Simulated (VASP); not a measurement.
Cd7S8 (a cell with a defect): single point with PBEsol

Cd7S8 (a cell with a defect):

```
CELL_PARAMETERS angstrom
-5.82420 5.82420 0.00000
-5.82420 0.00000 5.82420
0.00000 5.82420 5.82420
ATOMIC_POSITIONS crystal
Cd 0.98797 0.51203 0.01203
Cd 0.51203 0.98797 0.01203
Cd 0.51203 0.51203 0.48797
Cd 0.98797 0.98797 0.01203
Cd 0.98797 0.51203 0.48797
Cd 0.51203 0.98797 0.48797
Cd 0.00000 0.00000 0.50000
S 0.61862 0.61862 0.11862
S 0.14413 0.61862 0.11862
S 0.61862 0.14413 0.11862
S 0.61862 0.61862 0.64413
S 0.12606 0.12606 0.12182
S 0.12606 0.62182 0.62606
S 0.62182 0.12606 0.62606
S 0.12606 0.12606 0.62606
```

```json
{
 "Program": "VASP 6.6.1",
 "Task": "single point",
 "Functional": "PBEsol",
 "Potentials or basis": "VASP PAW PBE potentials, release 64 (Cd, S)",
 "Cutoff": "520 eV",
 "k mesh": "4 × 4 × 4",
 "Occupations": "gaussian, width 0.05 eV",
 "Spin": "no spin polarisation",
 "Dipole correction": "no",
 "Charge": "-2",
 "Further INCAR settings": "LREAL = Auto; ALGO = Normal; EDIFF = 1e-06; NBANDS = 79; NELECT = 134.0"
}
```

- Largest force: 0.062 eV/Å

Forces in eV/Å, atoms in the order of the input:
```
Cd   0.000  0.000  0.000
Cd   0.000  0.000  0.000
Cd   0.000  0.000  0.000
Cd   0.000  0.000  0.000
Cd   0.000  0.000  0.000
Cd   0.000  0.000  0.000
Cd   0.000  0.000  0.000
S    0.036 -0.036 -0.036
S   -0.036  0.036 -0.036
S   -0.036 -0.036  0.036
S    0.036  0.036  0.036
S   -0.006 -0.006 -0.006
S    0.006  0.006 -0.006
S    0.006 -0.006  0.006
S   -0.006  0.006  0.006
```

Levels at points of the mesh, in eV from the Fermi level:
```csv
k point,band 65,band 66,band 67,band 68,band 69,band 70
"(0.00, 0.00, 0.00)",-0.25,-0.25,-0.25,0.78,2.42,2.42
"(0.50, 0.00, 0.00)",-0.84,-0.44,-0.44,2.22,2.50,3.51
"(0.50, 0.50, 0.00)",-1.00,-0.65,-0.65,3.02,3.15,3.76
```

Run time: 7.9 min on 1 thread of AMD EPYC 7R13 Processor (Zen 3) (shared host), peak memory 0.58 GiB.

Caveat: the cell carries a net charge on a neutralising background, which shifts energy and pressure; the cell is charged against a uniform background, so pressure and absolute levels hang on convention; the PAW data sets were made with another functional, which shifts forces and pressure a little.
